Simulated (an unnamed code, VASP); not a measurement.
**InP in VASP and in the unnamed code**

```xyz
6
Lattice="4.2144 0.0000 0.0000 -2.1072 3.6498 0.0000 0.0000 0.0000 10.3231" Properties=species:S:1:pos:R:3 pbc="T T T"
In    0.0000    0.0000    0.0000
In    0.0000    2.4332    3.4410
In    2.1072    1.2166    6.8821
P     2.1072    1.2166    4.3013
P     0.0000    2.4332    0.8603
P    -2.1072    3.6498    7.7424
```

Alike in both runs: task single point; functional PBE; k mesh 6 × 6 × 4; occupations gaussian, width 0.05 eV; no spin polarisation.

```csv
,VASP,unnamed code
version,VASP 6.6.1,unnamed code
potentials or method,"VASP PAW PBE potentials, release 64 (In_d, P), cutoff 520 eV","scalar-relativistic, plane waves, PAW"
valence electrons in the cell,54,54
```

```csv
,VASP,unnamed code,unnamed code less VASP
gap on the k mesh at the Fermi level (eV),0.44,0.44,+0.003
least direct gap on the mesh (eV),0.44,0.44,+0.003
pressure (GPa),-0.1,0.0,+0.04
```

How long it took:

- unnamed code: 6.9 s of wall time on 2 threads of an Arm Neoverse V1, started by `dft run input.yaml --threads 2 --pin off --max-ram 5120MiB --backend cpu --events-out ev --progress --plain --runs-dir out`.

Each run was timed once on a shared host, so it is rough. A run may also have computed things that aren't shown. The unnamed code was a development build.
